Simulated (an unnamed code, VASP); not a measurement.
Bi2Te5: VASP beside the unnamed code

Contents of INCAR:

```
ALGO = Normal ; EDIFF = 1E-6
EDIFFG = -0.08 ; ENCUT = 600
GGA = PE ; IBRION = 2
ISIF = 3 ; ISMEAR = 0
LASPH = T ; LCHARG = F
LREAL = F ; LWAVE = F
NELM = 60 ; NSW = 36
PREC = Accurate ; SIGMA = 0.2
```

Contents of KPOINTS:

```
k-points
0
Gamma
  3 3 2
```

POSCAR

```
Bi2Te5
1.0
    6.4871207300      0.0000000000      0.0000000000
   -3.2435603600      5.6180113500      0.0000000000
    0.0000000000      0.0000000000      7.7847949800
Bi Te
2 5
Direct
    0.3333333300      0.6666666700      0.5000000000
    0.6666666700      0.3333333300      0.5000000000
    0.4455389100      0.0000000000      0.0000000000
    0.0000000000      0.4455389100      0.0000000000
    0.5544610900      0.5544610900      0.0000000000
    0.0000000000      0.0000000000      0.6944679300
    0.0000000000      0.0000000000      0.3055320700
```

Input for the unnamed code:

```yaml
crystal:
  lattice:
    - [6.48712073, 0.0, 0.0]
    - [-3.24356036, 5.61801135, 0.0]
    - [0.0, 0.0, 7.78479498]
  atoms:
    - { symbol: Bi, position: [0.33333333, 0.66666667, 0.5] }
    - { symbol: Bi, position: [0.66666667, 0.33333333, 0.5] }
    - { symbol: Te, position: [0.44553891, 0.0, 0.0] }
    - { symbol: Te, position: [0.0, 0.44553891, 0.0] }
    - { symbol: Te, position: [0.55446109, 0.55446109, 0.0] }
    - { symbol: Te, position: [0.0, 0.0, 0.69446793] }
    - { symbol: Te, position: [0.0, 0.0, 0.30553207] }
basis:
  ecutwfc: 420
kpoints:
  mp_grid: { grid: [3, 3, 2] }
hamiltonian:
  xc: pbe
scf:
  occupations: { method: gaussian, width: 0.2 }
  lower_state_search: "off"
output:
  forces: true
  stress: true
  eigenvalues: true
relax:
  adjacent_minimum: "off"
  f_tol: 0.08
  max_steps: 16
  cell: { stress_tol: 0.8 }
```

Alike in both runs: task relaxation of cell and atoms; functional PBE; k mesh 3 × 3 × 2; occupations gaussian, width 0.2 eV; no spin polarisation.

```csv
,VASP,unnamed code
version,VASP 6.6.1,unnamed code
potentials or method,"VASP PAW PBE potentials, release 64 (Bi_d, Te)","scalar-relativistic, plane waves, PAW"
plane-wave cutoff (eV),600,420
valence electrons in the cell,60,110
```

|  | VASP | unnamed code | unnamed code less VASP |
| --- | --- | --- | --- |
| gap on the k mesh at the Fermi level, each at its own relaxed structure (eV) | none | none | - |
| relaxed volume (Å³/atom) | 33.45 | 33.36 | -0.087 |
| relaxed length of the cell vector where the two differ most in proportion (Å) | 8.619 | 8.595 | -0.0242 |

A gap of «none» marks a metal or a gap that the smearing closes. VASP's potentials hold 60 valence electrons a cell and the unnamed code's 110, so a difference there can come from the potentials and not from the codes.

The k mesh is coarse, so the values compare programs but aren't converged. Spin-orbit coupling is off throughout. Noted on VASP's run: the volume moved by over 15 %.

Cost of the runs:

|  | VASP | unnamed code |
| --- | --- | --- |
| wall time | not given | 89 s |
| run on | 1 core | 1 thread |
| processor | Intel Xeon Platinum 8259CL (Skylake/Cascade Lake) | AMD EPYC 7R43 (Zen 3) |
| launch command | `mpirun -np 1 vasp_std > vasp.out` | `dft run input.yaml --threads 1 --pin off --max-ram 2560MiB --backend cpu --events-out ev --progress --plain --runs-dir out` |

Each run was timed once on a shared host, so it is rough. The unnamed code's time covers its whole relaxation, of 8 steps. The unnamed code was a development build. These times show the scale of the cost.
